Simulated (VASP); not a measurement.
# SiC (Imm2) in VASP: notebook, part 2 of 2

VASP 6.6.1.

## (4) Single point, r2SCAN (strain -0.0300 x Voigt [0, 0, 0, 0, 1, 0])

Contents of POSCAR:

```
SiC
1.0
   -0.0326100000      2.1740000000      2.1740000000
    2.1413900000      0.0000000000      2.1413900000
    2.1740000000      2.1740000000     -0.0326100000
Si C
1 1
Direct
    0.0000000000      0.0000000000      0.0000000000
    0.7500000000      0.7500000000      0.7500000000
```

Contents of INCAR.step1:

```
PREC = Accurate ; ENCUT = 520
ISMEAR = 0 ; SIGMA = 0.05
LREAL = F ; LASPH = T
NELM = 100 ; NBANDS = 11
GGA = PE ; ALGO = Normal
EDIFF = 1E-4 ; LWAVE = T
LCHARG = F
```

Contents of INCAR.step2:

```
PREC = Accurate ; ENCUT = 520
EDIFF = 1E-6 ; ISMEAR = 0
SIGMA = 0.05 ; LREAL = F
LASPH = T ; NELM = 100
ALGO = Normal ; ISIF = 2
LWAVE = F ; LCHARG = F
METAGGA = R2SCAN ; LMIXTAU = T
NBANDS = 11 ; ISTART = 1
```

Contents of KPOINTS:

```
regular mesh
0
Gamma
  12 12 12
```

Run with:

```bash
cat potpaw_PBE.64/Si/POTCAR potpaw_PBE.64/C/POTCAR > POTCAR
cp INCAR.step1 INCAR
mpirun -np 1 vasp_std > vasp.out
cp INCAR.step2 INCAR
mpirun -np 1 vasp_std > vasp.out
```

It took 4.4 min on 1 thread of AMD EPYC 7R43 (Zen 3), shared host; peak memory 0.14 GiB.

It converged, with:

```
Free energy            : -19.3099 eV
Pressure               : 1.4 GPa
Largest force          : 0.238 eV/Å
Band gap on the k mesh : 1.59 eV (least direct gap 4.78 eV)
```

Forces on the atoms (eV/Å):
```
Si   0.000  0.238  0.000
C    0.000 -0.238  0.000
```

Stress tensor (GPa, compression positive):
```
1.48 0.00 8.70
0.00 1.27 0.00
8.70 0.00 1.48
```

Levels at points of the mesh, in eV from the valence-band top:
| k point | band 1 | band 2 | band 3 | band 4 | band 5 | band 6 | band 7 | band 8 |
| --- | --- | --- | --- | --- | --- | --- | --- | --- |
| (0.00, 0.00, 0.00) | -16.33 | -0.18 | -0.10 | 0.00 | 6.61 | 7.45 | 8.04 | 8.18 |
| (0.50, 0.00, 0.00) | -12.80 | -8.98 | -1.13 | -1.09 | 6.18 | 7.67 | 8.00 | 10.98 |
| (0.00, 0.50, 0.00) | -12.56 | -8.92 | -1.29 | -1.28 | 5.73 | 7.40 | 7.73 | 10.83 |
| (0.50, 0.50, 0.00) | -11.21 | -8.16 | -3.44 | -3.44 | 1.63 | 4.76 | 14.97 | 15.11 |
| (0.50, 0.00, 0.50) | -11.22 | -8.16 | -3.68 | -3.19 | 1.59 | 4.81 | 15.08 | 15.19 |

Caveat: the cell differs from its parent crystal (strain -0.0300 x Voigt [0, 0, 0, 0, 1, 0]); the PAW data sets were made with another functional, which shifts forces and pressure a little. A k mesh can miss the band edges.

## (5) Single point, r2SCAN (strain +0.0150 x Voigt [0, 0, 0, 0, 1, 0])

Contents of POSCAR:

```
SiC
1.0
    0.0163050000      2.1740000000      2.1740000000
    2.1903050000      0.0000000000      2.1903050000
    2.1740000000      2.1740000000      0.0163050000
Si C
1 1
Direct
    0.0000000000      0.0000000000      0.0000000000
    0.7500000000      0.7500000000      0.7500000000
```

Contents of INCAR.step1:

```
SYSTEM = SiC
ALGO = Normal
EDIFF = 1E-4
ENCUT = 520
GGA = PE
ISMEAR = 0
LASPH = .TRUE.
LCHARG = .FALSE.
LREAL = .FALSE.
LWAVE = .TRUE.
NBANDS = 11
NELM = 100
PREC = Accurate
SIGMA = 0.05
```

Contents of INCAR.step2:

```
SYSTEM = SiC
ALGO = Normal
EDIFF = 1E-6
ENCUT = 520
ISIF = 2
ISMEAR = 0
ISTART = 1
LASPH = .TRUE.
LCHARG = .FALSE.
LMIXTAU = .TRUE.
LREAL = .FALSE.
LWAVE = .FALSE.
METAGGA = R2SCAN
NBANDS = 11
NELM = 100
PREC = Accurate
SIGMA = 0.05
```

Contents of KPOINTS:

```
k-points
0
G
  12 12 12
  0 0 0
```

Run with:

```bash
cat potpaw_PBE.64/Si/POTCAR potpaw_PBE.64/C/POTCAR > POTCAR
cp INCAR.step1 INCAR
mpirun -np 1 vasp_std > vasp.out
cp INCAR.step2 INCAR
mpirun -np 1 vasp_std > vasp.out
```

It took 5.1 min on 1 thread of AMD EPYC 7R43 (Zen 3), shared host; peak memory 0.15 GiB.

Results (log left out):

```yaml
Free_energy: -19.3225 eV
Pressure: 1.2 GPa
Largest_force: 0.118 eV/Å
Band_gap_on_the_k_mesh: 1.67 eV (least direct gap 4.94 eV)
```

Forces on the atoms (eV/Å):
```
Si   0.000 -0.118  0.000
C    0.000  0.118  0.000
```

Stress tensor (GPa, compression positive):
```
 1.22  0.00 -4.35
 0.00  1.16  0.00
-4.35  0.00  1.22
```

Levels at points of the mesh, in eV from the valence-band top:
```csv
k point,band 1,band 2,band 3,band 4,band 5,band 6,band 7,band 8
"(0.00, 0.00, 0.00)",-16.28,-0.09,-0.05,0.00,6.81,7.68,7.92,8.04
"(0.50, 0.00, 0.00)",-12.57,-8.89,-1.20,-1.19,5.90,7.59,7.76,10.91
"(0.00, 0.50, 0.00)",-12.69,-8.92,-1.12,-1.10,6.12,7.72,7.89,10.99
"(0.50, 0.50, 0.00)",-11.16,-8.12,-3.39,-3.39,1.68,4.80,15.13,15.17
"(0.50, 0.00, 0.50)",-11.16,-8.12,-3.51,-3.27,1.67,4.82,15.15,15.20
```

Caveat: the cell differs from its parent crystal (strain +0.0150 x Voigt [0, 0, 0, 0, 1, 0]); the PAW data sets were made with another functional, which shifts forces and pressure a little. A k mesh can miss the band edges.

## (6) Single point, r2SCAN (strain +0.0525 x Voigt [0, 0, 0, 0, 1, 0])

Contents of POSCAR:

```
SiC
1.0
    0.0570675000      2.1740000000      2.1740000000
    2.2310675000      0.0000000000      2.2310675000
    2.1740000000      2.1740000000      0.0570675000
Si C
1 1
Direct
    0.0000000000      0.0000000000      0.0000000000
    0.7500000000      0.7500000000      0.7500000000
```

Contents of INCAR.step1:

```
  ALGO = Normal
  EDIFF = 1E-4
  ENCUT = 520
  GGA = PE
  ISMEAR = 0
  LASPH = T
  LCHARG = F
  LREAL = F
  LWAVE = T
  NBANDS = 11
  NELM = 100
  PREC = Accurate
  SIGMA = 0.05
```

Contents of INCAR.step2:

```
  ALGO = Normal
  EDIFF = 1E-7
  ENCUT = 520
  ISIF = 2
  ISMEAR = 0
  ISTART = 1
  LASPH = T
  LCHARG = F
  LMIXTAU = T
  LREAL = F
  LWAVE = F
  METAGGA = R2SCAN
  NBANDS = 11
  NELM = 100
  PREC = Accurate
  SIGMA = 0.05
```

Contents of KPOINTS:

```
k-points
0
Gamma
  12 12 12
```

Potentials or basis: VASP PAW PBE potentials, release 64 (Si, C).

Run with:

```bash
cat potpaw_PBE.64/Si/POTCAR potpaw_PBE.64/C/POTCAR > POTCAR
cp INCAR.step1 INCAR
mpirun -np 1 vasp_std > vasp.out
cp INCAR.step2 INCAR
mpirun -np 1 vasp_std > vasp.out
```

Run time: 5.3 min. Hardware: 1 thread of AMD EPYC 7R43 (Zen 3), shared host; peak memory 0.15 GiB.

The run converged. Its results:

- Free energy: -19.2753 eV
- Pressure: 2.0 GPa
- Largest force: 0.419 eV/Å
- Band gap on the k mesh: 1.45 eV (least direct gap 4.52 eV)

Forces on the atoms (eV/Å):
```
Si   0.000 -0.419  0.000
C    0.000  0.419  0.000
```

Stress tensor (GPa, compression positive):
```
  2.17   0.00 -15.26
  0.00   1.52   0.00
-15.26   0.00   2.17
```

Levels at points of the mesh, in eV from the valence-band top:
```tsv
k point	band 2	band 3	band 4	band 5	band 6	band 7
(0.00, 0.00, 0.00)	-0.31	-0.19	0.00	6.23	7.12	8.30
(0.50, 0.00, 0.00)	-8.97	-1.43	-1.42	5.47	7.12	7.69
(0.00, 0.50, 0.00)	-9.07	-1.15	-1.08	6.22	7.61	8.17
(0.50, 0.50, 0.00)	-8.23	-3.51	-3.50	1.56	4.69	14.66
(0.50, 0.00, 0.50)	-8.24	-3.92	-3.08	1.45	4.84	14.99
```

Caveat: the cell differs from its parent crystal (strain +0.0525 x Voigt [0, 0, 0, 0, 1, 0]); the PAW data sets were made with another functional, which shifts forces and pressure a little. A k mesh can miss the band edges.

## (7) The runs side by side

| cell | gap on the mesh (eV) | pressure (GPa) | largest force (eV/Å) |
| --- | --- | --- | --- |
| a = 3.075, b = 2.982 Å, angles 61.0, 62.0, 61.0°, 2 atoms | 1.39 | 2.2 | 0.48 |
| a = 3.075, b = 3.144 Å, angles 59.3, 58.5, 59.3°, 2 atoms | 1.50 | 1.7 | 0.36 |
| a = 3.075, b = 3.028 Å, angles 60.5, 61.0, 60.5°, 2 atoms | 1.59 | 1.4 | 0.24 |
| a = 3.075, b = 3.098 Å, angles 59.8, 59.5, 59.8°, 2 atoms | 1.67 | 1.2 | 0.12 |
| a = 3.075, b = 3.155 Å, angles 59.1, 58.3, 59.1°, 2 atoms | 1.45 | 2.0 | 0.42 |

Alike in all rows: task single point; level r2SCAN; potentials or basis VASP PAW PBE potentials, release 64 (Si, C); no spin polarisation; k mesh 12 × 12 × 12; cutoff (eV) 520; smearing gaussian 0.05 eV.

Caveats: the PAW data sets were made with another functional, which shifts forces and pressure a little.

Absolute energies hang on the potentials; compare differences alone.
